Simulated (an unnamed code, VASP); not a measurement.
ZnS: VASP beside the unnamed code

```
Zn S
1.0
     2.69451   -2.69451    0.00000
     2.69451    0.00000   -2.69451
     5.83811    5.38903    4.93994
Zn S
3 3
Direct
  0.00000 0.86805 0.79170
  0.33333 0.25694 0.45837
  0.66667 0.64583 0.12503
  0.66667 0.52083 0.87503
  0.00000 0.90972 0.54170
  0.33333 0.29861 0.20837
```

Alike in both runs: task single point; functional r2SCAN; k mesh 7 × 7 × 3; occupations gaussian, width 0.05 eV; no spin polarisation.

```csv
,VASP,unnamed code
version,VASP 6.6.1,unnamed code
potentials or method,"VASP PAW PBE potentials, release 64 (Zn, S)","scalar-relativistic, plane waves, PAW"
plane-wave cutoff (eV),520,500
valence electrons in the cell,54,54
```

```csv
,VASP,unnamed code,unnamed code less VASP
gap on the k mesh at the Fermi level (eV),2.48,2.47,-0.010
least direct gap on the mesh (eV),2.48,2.47,-0.010
pressure (GPa),-0.3,-0.3,-0.06
"traceless stress, the component that is largest in VASP (GPa)",-1.49,-1.50,-0.002
rms of the force components (eV/Å),0.153,0.153,-0.0008
```

VASP's potentials were made for PBE, not for r2SCAN. Atom by atom the forces differ by 0.011 eV/Å (rms over components).

Time and hardware:

- unnamed code: 40 s of wall time on 2 threads of an Intel Xeon Platinum 8259CL (Skylake/Cascade Lake), started by `dft run input.yaml --threads 2 --pin off --max-ram 5120MiB --backend cpu --events-out ev --progress --plain --runs-dir out`.

Each run was timed once on a host shared with other jobs, which can slow it. A run may also have computed things that aren't shown. The unnamed code was a development build.
